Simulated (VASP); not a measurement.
# SrO (rock salt type) (Fm-3m) in VASP: further runs

The runs below take SrO (rock salt type) through single point, with HSE06.

Everything below comes from runs of VASP 6.6.1. Logs are shortened: lines on timing, memory, paths and dates and some standing lists are left out, and cuts for length are marked.

**1. The cell of the first run**

The structure is cubic, space group Fm-3m (No. 225). Conventional cell: a = 5.165 Å, b = 5.165 Å, c = 5.165 Å, α = 90.00°, β = 90.00°, γ = 90.00°. Sr (site symmetry m-3m) has 6 O at 2.58 Å within 3.4 Å. Within 3.4 Å of O (site symmetry m-3m) lie 6 Sr at 2.58 Å.

**2. Single point, HSE06**

POSCAR

```
SrO
1.0
    0.0000000000      2.5825498098      2.5825498098
    2.5825498098      0.0000000000      2.5825498098
    2.5825498098      2.5825498098      0.0000000000
Sr O
1 1
Direct
    0.0000000000      0.0000000000      0.0000000000
    0.5000000000      0.5000000000      0.5000000000
```

INCAR.step1

```
PREC     = Accurate       # precision mode
ENCUT    = 520            # plane-wave cutoff, eV
EDIFF    = 1E-5           # SCF threshold, eV
ISMEAR   = -1             # smearing method
SIGMA    = 0.05           # smearing width, eV
LREAL    = False          # projectors in reciprocal space
LASPH    = True           # aspherical terms in the spheres
NELM     = 80             # most SCF steps
ALGO     = Normal         # electronic algorithm
ISIF     = 2              # what is computed and relaxed
LWAVE    = True           # write WAVECAR
GGA      = PE             # functional
NBANDS   = 15             # bands
```

INCAR.step2

```
PREC     = Accurate       # precision mode
ENCUT    = 520            # plane-wave cutoff, eV
EDIFF    = 1E-6           # SCF threshold, eV
ISMEAR   = -1             # smearing method
SIGMA    = 0.05           # smearing width, eV
LREAL    = False          # projectors in reciprocal space
LASPH    = True           # aspherical terms in the spheres
NELM     = 80             # most SCF steps
ALGO     = Normal         # electronic algorithm
ISIF     = 2              # what is computed and relaxed
LWAVE    = False          # write WAVECAR
LCHARG   = True           # write CHGCAR
GGA      = PE             # functional
LHFCALC  = True           # exact exchange
HFSCREEN = 0.2079         # screening, 1/A
PRECFOCK = Normal       
LELF     = True           # ELF
LVHAR    = True         
ISTART   = 1            
NBANDS   = 15             # bands
```

KPOINTS

```
Automatic mesh
0
Gamma
  4 4 4
```

Potentials or basis: VASP PAW PBE potentials, release 64 (Sr_sv, O).

On the command line:

```
$ cat potpaw_PBE.64/Sr_sv/POTCAR potpaw_PBE.64/O/POTCAR > POTCAR
$ cp INCAR.step1 INCAR
$ mpirun -np 1 vasp_std > vasp.out
$ cp INCAR.step2 INCAR
$ mpirun -np 1 vasp_std > vasp.out
```

OUTCAR:

```text
PREC = Accurate
   ENCUT = 520
   EDIFF = 1E-6
   ISMEAR = -1
   LREAL = False
   LASPH = True
   NELM = 80
   ISIF = 2
   GGA = PE
   LHFCALC = True
   HFSCREEN = 0.2079
   PRECFOCK = Normal
   ISTART = 1

 ion  position               nearest neighbor table
   1  0.000  0.000  0.000-   2 2.58   2 2.58   2 2.58   2 2.58   2 2.58   2 2.58
   2  0.500  0.500  0.500-   1 2.58   1 2.58   1 2.58   1 2.58   1 2.58   1 2.58

  LATTYP: Found a face centered cubic cell.
 ALAT       =     5.1650996196

  Lattice vectors:

 A1 = (   0.0000000000,   2.5825498098,   2.5825498098)
 A2 = (   2.5825498098,   0.0000000000,   2.5825498098)
 A3 = (   2.5825498098,   2.5825498098,   0.0000000000)

Analysis of symmetry for initial positions (statically):
=====================================================================
 Subroutine PRICEL returns:
 Original cell was already a primitive cell.

 Routine SETGRP: Setting up the symmetry group for a
 face centered cubic supercell.

 Subroutine GETGRP returns: Found 48 space group operations
 (whereof 48 operations were pure point group operations)
 out of a pool of 48 trial point group operations.

The static configuration has the point symmetry O_h .

Analysis of symmetry for dynamics (positions and initial velocities):
=====================================================================
 Subroutine PRICEL returns:
 Original cell was already a primitive cell.

 Routine SETGRP: Setting up the symmetry group for a
 face centered cubic supercell.

 Subroutine GETGRP returns: Found 48 space group operations
 (whereof 48 operations were pure point group operations)
 out of a pool of 48 trial point group operations.

The dynamic configuration has the point symmetry O_h .

 Subroutine INISYM returns: Found 48 space group operations
 (whereof 48 operations are pure point group operations),
 and found     1 'primitive' translations

----------------------------------------------------------------------------------------

                                     Primitive cell

  volume of cell :      34.4490

  direct lattice vectors                    reciprocal lattice vectors
     0.000000000  2.582549810  2.582549810    -0.193607108  0.193607108  0.193607108
[... 83 lines left out ...]
   EFERMI =   0.00;   METHOD = LEGACY
   ISMEAR =    -1;   SIGMA  =   0.05  broadening in eV -4-tet -1-fermi 0-gaus
   EFERMI_NEDOS =   21; number of points for ismear=-14 and -15
   IALGO  =     38    algorithm
   IMIX   =      1    mixing-type and parameters
     AMIX     =   0.40;   BMIX     =  1.00
     AMIX_MAG =   1.60;   BMIX_MAG =  1.00
  volume/ion in A,a.u.               =      17.22       116.24
  Fermi-wavevector in a.u.,A,eV,Ry     =   1.267816  2.395824 21.869414  1.607357
  Thomas-Fermi vector in A             =   2.400944
   LORBIT       =      0    0 simple, 1 ext, 2 COOP (PROOUT), +10 PAW based schemes
   GGA     = PE    functional components
   LHFCALC =     T    Hartree Fock is set to
   PRECFOCK=normal    Normal, Fast or Accurate (Low or Medium for compatibility)
   ENCUT4O =  -1.0   cutoff for four orbital integrals eV
   NKREDX  =     1    reduce k-point grid by
   NKREDY  =     1    reduce k-point grid by
   NKREDZ  =     1    reduce k-point grid by
   AEXX    =    0.2500 exact exchange contribution
   HFSCREEN=    0.2079 screening length (either q_TF or 0.3 A-1)
   HFSCREENC=   0.2079 screening length for correlation (either q_TF or 0.3 A-1)
   ENCUTFOCK=  -1.0 apply spherical cutoff to Coloumb kernel
   IVDW    =     0    specifies the selected vdW correction
   LEPSILON=     F    determine dielectric tensor
   LRPA    =     F    only Hartree local field effects (RPA)
 non-spin polarized calculation
  energy-cutoff  :      520.00
  volume of cell :       34.45
 maximum number of plane-waves:       941
  NGX = 24; NGY = 24; NGZ = 24

 number of electron      15.9999998 magnetization

 Free energy of the ion-electron system (eV)
  ---------------------------------------------------
  ext. energy  EPLUGINS =         0.00000000
  ---------------------------------------------------
  free energy    TOTEN  =       -14.18177995 eV

  energy without entropy =      -14.18177995  energy(sigma->0) =      -14.18177995

 E-fermi :   1.7255     XC(G=0):  -8.2142

 val. band max:        0.5403635552   @ k =   0.0000   0.0000   0.0000
 cond. band min:       5.2840060117   @ k =   0.5000   0.5000   0.0000
 fundamental gap:      4.7436424565
 Fermi energy:         1.7254717697

 k-point     1 :       0.0000    0.0000    0.0000
  band No.  band energies     occupation
      1     -33.8418      2.00000
      2     -16.0034      2.00000
      3     -14.2052      2.00000
      4     -14.2052      2.00000
      5     -14.2052      2.00000
      6       0.5404      2.00000
      7       0.5404      2.00000
      8       0.5404      2.00000
      9       5.9059      0.00000
     10       8.3756      0.00000
     11       8.3756      0.00000
     12       8.3756      0.00000
     13      10.5958      0.00000
     14      10.5958      0.00000
[... 113 lines left out ...]
      2     -16.5175      2.00000
      3     -14.8873      2.00000
      4     -14.8873      2.00000
      5     -13.7686      2.00000
      6      -0.6384      2.00000
      7       0.0647      2.00000
      8       0.0647      2.00000
      9       8.1333      0.00000
     10       8.1333      0.00000
     11      10.8605      0.00000
     12      13.5099      0.00000
     13      13.7603      0.00000
     14      15.0341      0.00000
     15      16.9876      0.00000

------------------------ aborting loop because EDIFF is reached ----------------------------------------

  FORCE on cell =-STRESS in cart. coord.  units (eV):
  Direction    XX          YY          ZZ          XY          YZ          ZX
  --------------------------------------------------------------------------------------
  -------------------------------------------------------------------------------------
  Total       -0.0168056     -0.0168056     -0.0168056      0.0000000      0.0000000     -0.0000000
  in kB       -0.7816087     -0.7816087     -0.7816087      0.0000000      0.0000000     -0.0000000
  external PRESSURE =      -0.7816087 kB  Pullay stress =       0.0000000 kB

 VOLUME and BASIS-vectors are now :
 -----------------------------------------------------------------------------
  energy-cutoff  :      520.00
  volume of cell :       34.45
      direct lattice vectors                 reciprocal lattice vectors
     0.000000000  2.582549810  2.582549810    -0.193607108  0.193607108  0.193607108
     2.582549810  0.000000000  2.582549810     0.193607108 -0.193607108  0.193607108
     2.582549810  2.582549810  0.000000000     0.193607108  0.193607108 -0.193607108

 POSITION                                       TOTAL-FORCE (eV/Angst)
 -----------------------------------------------------------------------------------
      0.00000      0.00000      0.00000        -0.000000      0.000000     -0.000000
      2.58255      2.58255      2.58255         0.000000      0.000000      0.000000
 -----------------------------------------------------------------------------------
    total drift:                               -0.000000     -0.000000     -0.000000

  FREE ENERGIE OF THE ION-ELECTRON SYSTEM (eV)
  ---------------------------------------------------
  free  energy   TOTEN  =       -14.1817799512 eV

  energy  without entropy=      -14.1817799511  energy(sigma->0) =      -14.18177995
```

OUTCAR.step1:

```text
PREC = Accurate
   ENCUT = 520
   EDIFF = 1E-5
   ISMEAR = -1
   LREAL = False
[... 346 lines left out ...]
      0.00000      0.00000      0.00000        -0.000000      0.000000      0.000000
      2.58255      2.58255      2.58255         0.000000     -0.000000     -0.000000
 -----------------------------------------------------------------------------------
    total drift:                                0.000000      0.000000      0.000000

  FREE ENERGIE OF THE ION-ELECTRON SYSTEM (eV)
  ---------------------------------------------------
  free  energy   TOTEN  =       -12.0459662096 eV

  energy  without entropy=      -12.0459662096  energy(sigma->0) =      -12.04596621
```

OSZICAR.step1:

```text
N       E                     dE             d eps       ncg     rms          rms(c)
DAV:   1     0.737191187412E+02    0.73719E+02   -0.81339E+03   240   0.102E+03
DAV:   2    -0.108946111960E+02   -0.84614E+02   -0.78192E+02   340   0.232E+02
DAV:   3    -0.141901831239E+02   -0.32956E+01   -0.32828E+01   304   0.403E+01
DAV:   4    -0.142484773360E+02   -0.58294E-01   -0.58278E-01   307   0.525E+00
DAV:   5    -0.142498719795E+02   -0.13946E-02   -0.13946E-02   290   0.556E-01    0.161E+01
DAV:   6    -0.121959828655E+02    0.20539E+01   -0.67634E+00   240   0.193E+01    0.190E+01
DAV:   7    -0.120549401611E+02    0.14104E+00   -0.31164E-01   268   0.481E+00    0.110E+01
DAV:   8    -0.120439359308E+02    0.11004E-01   -0.11693E-01   275   0.340E+00    0.412E-01
DAV:   9    -0.120453142617E+02   -0.13783E-02   -0.57890E-03   313   0.473E-01    0.231E-01
DAV:  10    -0.120457916628E+02   -0.47740E-03   -0.44064E-04   254   0.195E-01    0.945E-02
DAV:  11    -0.120459488704E+02   -0.15721E-03   -0.15570E-04   254   0.909E-02    0.292E-02
DAV:  12    -0.120459661225E+02   -0.17252E-04   -0.27767E-05   239   0.383E-02    0.325E-02
DAV:  13    -0.120459662096E+02   -0.87126E-07   -0.17066E-06   190   0.118E-02
   1 F= -.12045966E+02 E0= -.12045966E+02  d E =-.888695E-11
```

Run time: 2.7 min. Hardware: 1 thread of Intel Xeon 6975P-C (Granite Rapids), shared host; peak memory 0.26 GiB.

Results:

```
Free energy            : -14.1818 eV
Pressure               : -0.1 GPa
Band gap on the k mesh : 4.74 eV (least direct gap 4.85 eV)
```

Caveat: the k points lie up to 0.53 Å⁻¹ apart; the PAW data sets were made with another functional, which shifts forces and pressure a little.

**3. Single point, HSE06**

POSCAR is that of step 2.

INCAR.step1

```
SYSTEM = SrO
ALGO = Normal
EDIFF = 1E-5
ENCUT = 520
GGA = PE
ISIF = 2
ISMEAR = -1
LASPH = .True.
LCHARG = .False.
LREAL = .False.
LWAVE = .True.
NBANDS = 15
NELM = 60
PREC = Accurate
SIGMA = 0.05
```

INCAR.step2

```
SYSTEM = SrO
ALGO = Normal
EDIFF = 1E-7
ENCUT = 520
GGA = PE
HFSCREEN = 0.2079
ISIF = 2
ISMEAR = -1
ISTART = 1
LASPH = .True.
LCHARG = .False.
LHFCALC = .True.
LREAL = .False.
LWAVE = .False.
NBANDS = 15
NELM = 60
PREC = Accurate
PRECFOCK = Normal
SIGMA = 0.05
```

KPOINTS

```
k-points
0
Gamma
  4 4 4
  0 0 0
```

Potentials or basis: VASP PAW PBE potentials, release 64 (Sr_sv, O).

On the command line:

```
$ cat potpaw_PBE.64/Sr_sv/POTCAR potpaw_PBE.64/O/POTCAR > POTCAR
$ cp INCAR.step1 INCAR
$ mpirun -np 1 vasp_std > vasp.out
$ cp INCAR.step2 INCAR
$ mpirun -np 1 vasp_std > vasp.out
```

Wall time 2.8 min (1 thread of Intel Xeon 6975P-C (Granite Rapids), shared host); peak memory 0.27 GiB.

It converged, with:

```
Free energy            : -14.1818 eV
Pressure               : -0.1 GPa
Band gap on the k mesh : 4.74 eV (least direct gap 4.85 eV)
```

Levels at points of the mesh, in eV from the valence-band top:
| k point | band 4 | band 5 | band 6 | band 7 | band 8 | band 9 | band 10 | band 11 | band 12 | band 13 |
| --- | --- | --- | --- | --- | --- | --- | --- | --- | --- | --- |
| (0.00, 0.00, 0.00) | -14.75 | -14.75 | 0.00 | 0.00 | 0.00 | 5.37 | 7.83 | 7.83 | 7.83 | 10.06 |
| (0.50, 0.00, 0.00) | -14.82 | -13.75 | -2.24 | -1.17 | -1.17 | 8.18 | 9.87 | 10.62 | 10.62 | 13.83 |
| (0.50, 0.50, 0.00) | -15.12 | -15.12 | -0.51 | -0.11 | -0.11 | 4.74 | 9.45 | 11.95 | 12.03 | 12.95 |

Caveat: the k points lie up to 0.53 Å⁻¹ apart; the PAW data sets were made with another functional, which shifts forces and pressure a little. A k mesh can miss the band edges.
